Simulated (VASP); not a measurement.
Runs of VASP 6.6.1 on F. The structure is that of space group Fd-3m (No. 227), or close to it. The cells are those of the table. 

| task | level | cell | cutoff (eV) | gap on the mesh (eV) | pressure (GPa) |
| --- | --- | --- | --- | --- | --- |
| electric field gradients | PBE | a = 3.492 Å, angles 60.0°, 2 atoms | 520 | none | (b) |
| electric field gradients | PBE | a = 3.400 Å, angles 60.0°, 2 atoms | 520 | none | 1.2 |
| single point | PBE | a = 3.469 Å, angles 60.0°, 2 atoms | 520 | none | -1.3 |
| electric field gradients | r2SCAN | a = 3.492 Å, angles 60.0°, 2 atoms | 520 | none | (a) |
| single point | PBE | a = 3.423 Å, angles 60.0°, 2 atoms | 520 | none | 0.3 |
| electric field gradients | PBE | a = 3.447 Å, angles 60.0°, 2 atoms | 520 | none | -0.6 |
| single point | PBE | a = 3.447 Å, angles 60.0°, 2 atoms | 520 | none | -0.6 |
| relaxation of cell and atoms | PBE | relaxed from a = 3.157 Å, angles 60.0°, 2 atoms | 600 | none | 0.0 |

Alike in all rows: potentials or basis VASP PAW PBE potentials, release 64 (F); no spin polarisation; k mesh 16 × 16 × 16; smearing fermi-dirac 0.05 eV.

Task: Estimate the missing entries.

Result: (a) -4.3; (b) -1.9.

Caveats: the PAW data sets were made with another functional, which shifts forces and pressure a little (some runs).

A gap of «none» marks levels without a gap at the run's occupations.

Timing: 8 timed runs behind this (inputs of 2 atoms) needed 44 s to 5.7 min of wall time each (median 57 s), on one MPI rank of AMD EPYC 7R43 (Zen 3). For example: PBE single point (3 runs), 44 to 49 s each; PBE cell relaxation, 2.5 min. Launch command: `mpirun -np 1 vasp_std > vasp.out`. This isn't a like-for-like benchmark. The hosts were shared with other jobs.
